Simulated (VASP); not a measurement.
Runs of VASP 6.6.1 on SmO3. The structure is that of space group Fm-3m (No. 225), or close to it. The cells are those of the table. 

| task | cell | k mesh | cutoff (eV) | gap on the mesh (eV) | pressure (GPa) | relaxed volume (Å³/atom) |
| --- | --- | --- | --- | --- | --- | --- |
| single point | a = 4.007 Å, angles 60.0°, 4 atoms | 6 × 6 × 6 | 520 | none | -15.0 | - |
| relaxation of cell and atoms | relaxed from a = 4.389 Å, angles 60.0°, 4 atoms | 6 × 6 × 6 | 600 | none | 0.2 | 10.14 |
| relaxation of cell and atoms | relaxed from a = 4.007 Å, angles 60.0°, 4 atoms | 14 × 14 × 14 | 600 | none | -0.1 | 10.13 |
| single point | a = 4.003 Å, angles 60.0°, 4 atoms | 14 × 14 × 14 | 520 | none | (a) | - |

Alike in all rows: level PBE; potentials or basis VASP PAW PBE potentials, release 64 (Sm, O); no spin polarisation; smearing gaussian 0.1 eV.

Estimate the missing entries.

(a) -14.9.

Caveats: spin-orbit coupling is left out, which moves the levels of the heavy elements; the run has no spin polarisation; without U or exact exchange the f levels are misplaced, which can close gaps and shift moments and volumes; the electronic state changed during the relaxation (some runs); the volume moved by over 15 % at a fixed basis, so the end points are rough (some runs).

A k mesh can miss the band edges, and the runs leave out spin-orbit coupling on Sm.

A gap of «none» marks levels without a gap at the run's occupations.

Wall times with 4 atoms in the input: PBE single point (2 runs), 84 s to 7.9 min each; PBE cell relaxation (2 runs), 7.7 to 24 min each. They ran on one MPI rank of AMD EPYC 7R43 (Zen 3) or Intel Xeon Platinum 8488C (Sapphire Rapids). Launch command: `mpirun -np 1 vasp_std > vasp.out`. Each time covers all that its run computed. The hosts were shared, so the times are rough.
